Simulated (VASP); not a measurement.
Crystal: NbP.

```
Nb P
1.0
    -1.67492    1.67492    5.74011
     1.67492   -1.67492    5.74011
     1.67492    1.67492   -5.74011
Nb P
2 2
Direct
  0.24988 0.74988 0.50000
  0.49988 0.49988 0.00000
  0.83275 0.33275 0.50000
  0.08275 0.08275 0.00000
```

Base run:

| Property | Result |
| --- | --- |
| Program | VASP 6.6.1 |
| Functional | LDA |
| Potentials or basis | VASP PAW LDA potentials, release 64 (Nb_sv, P) |
| Cutoff | 520 eV |
| k mesh | 11 × 11 × 11 |
| Occupations | fermi-dirac, width 0.05 eV |
| Spin | no spin polarisation |
| Hubbard terms | Nb d U = 5.0 eV |

Its results: band gap on the k mesh zero (bands 18 and 19 overlap by 0.02 eV); pressure -2.2 GPa.

Q: The run is repeated on the same cell with these changes: hubbard terms from Nb d U = 5.0 eV to Nb d U = 3.0 eV. What comes out?

A: Band gap on the k mesh zero (bands 18 and 19 overlap by 0.02 eV); pressure -5.2 GPa.

Caveats: U without spin polarisation on a metal has little footing; the U is typed as a test and isn't derived for this compound; the cell stands under tension (at least some runs).

Two timed runs behind this (LDA+U single point; inputs of 4 atoms) needed 5.3 min of wall time each, on one MPI rank of Intel Xeon Platinum 8488C (Sapphire Rapids). Launch command: `mpirun -np 1 vasp_std > vasp.out`. The hosts were shared with other jobs.
